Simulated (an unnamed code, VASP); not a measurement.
# Two plane-wave programs on BeCd2S3

INCAR

```
SYSTEM = BeCd2S3
ALGO = Normal
EDIFF = 1E-6
EDIFFG = -0.04
ENCUT = 600
GGA = PE
IBRION = 2
ISIF = 3
ISMEAR = 0
LASPH = .True.
LCHARG = .False.
LREAL = .False.
LWAVE = .False.
NELM = 100
NSW = 90
PREC = Accurate
SIGMA = 0.1
```

Contents of KPOINTS:

```
k-points
0
Gamma
  6 6 2
  0 0 0
```

The input POSCAR:

```
BeCd2S3
1.0
    4.4825269500      0.0000000000      0.0000000000
   -2.2412634700      3.8819822100      0.0000000000
    0.0000000000      0.0000000000      8.1160959600
Be Cd S
1 2 3
Direct
    0.0000000000      0.0000000000      0.4425637300
    0.0000000000      0.0000000000      0.8303825000
    0.0000000000      0.0000000000      0.0706205000
    0.3333333300      0.6666666700      0.8535468400
    0.6666666700      0.3333333300      0.8535468400
    0.0000000000      0.0000000000      0.6167539400
```

Input for the unnamed code:

```yaml
crystal:
  lattice:
    - [4.48252695, 0.0, 0.0]
    - [-2.24126347, 3.88198221, 0.0]
    - [0.0, 0.0, 8.11609596]
  atoms:
    - { symbol: Be, position: [0.0, 0.0, 0.44256373] }
    - { symbol: Cd, position: [0.0, 0.0, 0.8303825] }
    - { symbol: Cd, position: [0.0, 0.0, 0.0706205] }
    - { symbol: S, position: [0.33333333, 0.66666667, 0.85354684] }
    - { symbol: S, position: [0.66666667, 0.33333333, 0.85354684] }
    - { symbol: S, position: [0.0, 0.0, 0.61675394] }
basis:
  ecutwfc: 420
kpoints:
  mp_grid: { grid: [6, 6, 2] }
hamiltonian:
  xc: pbe
scf:
  occupations: { method: gaussian, width: 0.1 }
  lower_state_search: "off"
output:
  forces: true
  stress: true
  eigenvalues: true
relax:
  adjacent_minimum: "off"
  f_tol: 0.04
  max_steps: 70
  cell: { stress_tol: 0.4 }
```

Alike in both runs: task relaxation of cell and atoms; functional PBE; k mesh 6 × 6 × 2; occupations gaussian, width 0.1 eV; no spin polarisation.

|  | VASP | unnamed code |
| --- | --- | --- |
| version | VASP 6.6.1 | unnamed code |
| potentials or method | VASP PAW PBE potentials, release 64 (Be, Cd, S), cutoff 600 eV | scalar-relativistic, plane waves, PAW |
| valence electrons in the cell | 44 | 60 |

```tsv
	VASP	unnamed code	unnamed code less VASP
gap on the k mesh at the Fermi level, each at its own relaxed structure (eV)	none	none	-
relaxed volume (Å³/atom)	28.80	28.68	-0.124
relaxed cell length with the largest relative difference (Å)	9.671	9.638	-0.0327
```

A gap of «none» marks a metal or a gap that the smearing closes. VASP's potentials hold 44 valence electrons a cell and the unnamed code's 60, so a difference there can come from the potentials and not from the codes.

The k mesh is coarse, so the values compare programs but aren't converged. Noted on VASP's run: the volume moved by over 15 %.

Run times:

- unnamed code: 191 s of wall time on 1 thread of an Intel Xeon at 2.5 GHz (Skylake/Cascade Lake), started by `dft run input.yaml --threads 1 --pin off --max-ram 2560MiB --backend cpu --events-out ev --progress --plain --runs-dir out`.

Each run was timed once on a shared host, so it is rough. The unnamed code's time covers its whole relaxation, of 12 steps. The unnamed code was a development build.
